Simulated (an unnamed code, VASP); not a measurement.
**SiC4: VASP beside the unnamed code**

The input INCAR:

```
PREC = Accurate ; ENCUT = 600
EDIFF = 1E-7 ; ISMEAR = 0
SIGMA = 0.1 ; LREAL = False
LASPH = True ; NELM = 80
ALGO = Normal ; ISIF = 3
LWAVE = False ; LCHARG = False
GGA = PE ; IBRION = 2
NSW = 90 ; EDIFFG = -0.04
```

The input KPOINTS:

```
Automatic mesh
0
Gamma
  4 4 4
```

POSCAR

```
SiC4
1.0
    4.9115136900      0.0000000000      0.0000000000
    0.0000000000      4.9115136900      0.0000000000
    0.0000000000      0.0000000000      5.1339418300
Si C
2 8
Direct
    0.0000000000      0.0000000000      0.2245000000
    0.0000000000      0.0000000000      0.7245000000
    0.1439999900      0.3280000100      0.0000000000
    0.6719999900      0.1439999900      0.0000000000
    0.8560000100      0.6719999900      0.0000000000
    0.3280000100      0.8560000100      0.0000000000
    0.8560000100      0.3280000100      0.5000000000
    0.3280000100      0.1439999900      0.5000000000
    0.1439999900      0.6719999900      0.5000000000
    0.6719999900      0.8560000100      0.5000000000
```

Input for the unnamed code:

```yaml
crystal:
  lattice:
    - [4.91151369, 0.0, 0.0]
    - [0.0, 4.91151369, 0.0]
    - [0.0, 0.0, 5.13394183]
  atoms:
    - { symbol: Si, position: [0.0, 0.0, 0.2245] }
    - { symbol: Si, position: [0.0, 0.0, 0.7245] }
    - { symbol: C, position: [0.14399999, 0.32800001, 0.0] }
    - { symbol: C, position: [0.67199999, 0.14399999, 0.0] }
    - { symbol: C, position: [0.85600001, 0.67199999, 0.0] }
    - { symbol: C, position: [0.32800001, 0.85600001, 0.0] }
    - { symbol: C, position: [0.85600001, 0.32800001, 0.5] }
    - { symbol: C, position: [0.32800001, 0.14399999, 0.5] }
    - { symbol: C, position: [0.14399999, 0.67199999, 0.5] }
    - { symbol: C, position: [0.67199999, 0.85600001, 0.5] }
basis:
  ecutwfc: 420
kpoints:
  mp_grid: { grid: [4, 4, 4] }
hamiltonian:
  xc: pbe
scf:
  occupations: { method: gaussian, width: 0.1 }
  lower_state_search: "off"
output:
  forces: true
  stress: true
  eigenvalues: true
relax:
  adjacent_minimum: "off"
  f_tol: 0.04
  max_steps: 70
  cell: { stress_tol: 0.4 }
```

Change from the starting cell: species swapped into the TaTe4 type (P4cc, No. 103).

Alike in both runs: task relaxation of cell and atoms; functional PBE; k mesh 4 × 4 × 4; occupations gaussian, width 0.1 eV; no spin polarisation.

```csv
,VASP,unnamed code
version,VASP 6.6.1,unnamed code
potentials or method,"VASP PAW PBE potentials, release 64 (Si, C)","scalar-relativistic, plane waves, PAW"
plane-wave cutoff (eV),600,420
valence electrons in the cell,40,40
```

|  | VASP | unnamed code | unnamed code less VASP |
| --- | --- | --- | --- |
| gap on the k mesh at the Fermi level, each at its own relaxed structure (eV) | none | none | - |
| relaxed volume (Å³/atom) | 10.33 | 12.47 | +2.142 |
| relaxed length of the cell vector where the two differ most in proportion (Å) | 8.375 | 10.119 | +1.7444 |

A gap of «none» marks a metal or a gap that the smearing closes. One of these differences is far larger than is usual between the two programs; its cause wasn't traced.

Noted on VASP's run: the volume moved by over 15 %.

Cost of the runs:

- unnamed code: 5.0 min of wall time on 1 thread of an Arm Neoverse V1, started by `dft run input.yaml --threads 1 --pin off --max-ram 2560MiB --backend cpu --events-out ev --progress --plain --runs-dir out`.

Each time is that of a single run on a shared host, so it is rough. The unnamed code's time covers its whole relaxation, of 48 steps. The unnamed code was a development build.
